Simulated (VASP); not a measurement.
Wanted: the native input for a VASP 6.6.1 run.

```
Task                   : relaxation of cell and atoms
Functional             : PBEsol
Dispersion             : D3(BJ)
Potentials or basis    : VASP PAW PBE potentials, release 64 (In_d, As)
Cutoff                 : 500 eV
k mesh                 : 10 × 10 × 10
Occupations            : gaussian, width 0.02 eV
Spin                   : no spin polarisation
Target pressure        : 18.75 GPa
Dipole correction      : no
Further INCAR settings : ALGO = Normal; EDIFF = 1e-07; IBRION = 2; EDIFFG = -0.004; NSW = 70; ISIF = 3
```

The structure of InAs lies in POSCAR:

```
InAs
1.0
    0.0000000000      2.8218688545      2.8218688545
    2.8218688545      0.0000000000      2.8218688545
    2.8218688545      2.8218688545      0.0000000000
In As
1 1
Direct
    0.0000000000      0.0000000000      0.0000000000
    0.2500000000      0.2500000000      0.2500000000
```

One way to write it, as run:

INCAR

```
SYSTEM = InAs
PREC     = Accurate       ! precision mode
ENCUT    = 500            ! plane-wave cutoff, eV
EDIFF    = 1E-7           ! SCF threshold, eV
ISMEAR   = 0              ! smearing method
SIGMA    = 0.02           ! smearing width, eV
LREAL    = .FALSE.        ! projectors in reciprocal space
LASPH    = .TRUE.         ! aspherical terms in the spheres
NELM     = 120            ! most SCF steps
ALGO     = Normal         ! electronic algorithm
ISIF     = 3              ! what is computed and relaxed
LWAVE    = .FALSE.        ! write WAVECAR
LCHARG   = .FALSE.        ! write CHGCAR
GGA      = PS             ! functional
IVDW     = 12             ! dispersion correction
IBRION   = 2              ! ionic algorithm
NSW      = 70             ! ionic steps
EDIFFG   = -0.004         ! ionic threshold
PSTRESS  = 187.5        
GGA_COMPAT= .FALSE.      
NELMIN   = 4
```

KPOINTS

```
regular mesh
0
G
  10 10 10
  0 0 0
```

Potentials or basis: VASP PAW PBE potentials, release 64 (In_d, As).

Launch:

```bash
$ cat potpaw_PBE.64/In_d/POTCAR potpaw_PBE.64/As/POTCAR > POTCAR
$ mpirun -np 1 vasp_std > vasp.out
```

Results of the run:

```
Relaxed volume                                             : 22.51 Å³/atom
Relaxed cell                                               : a = 3.993 Å, b = 3.993 Å, c = 3.993 Å, α = 60.00°, β = 60.00°, γ = 60.00°
Space group after relaxing (to 0.1 Å)                      : F-43m (No. 216)
Energy change on relaxing (the run minimises the enthalpy) : -4.4 meV/atom
Ionic steps                                                : 3
Pressure after relaxing                                    : 18.8 GPa
Band gap on the k mesh                                     : 0.75 eV
Dispersion energy per atom                                 : -0.387 eV
```

Caveat: the cell is relaxed towards a set pressure, so the run minimises the enthalpy, not the energy; semilocal functionals underestimate gaps, and a narrow one can read as zero; the PAW data sets were made with another functional, which shifts forces and pressure a little; spin-orbit coupling is left out, which moves the levels of the heavy elements.

It took 79 s on 1 thread of Intel Xeon 8481C (shared host), peak memory 0.2 GiB.
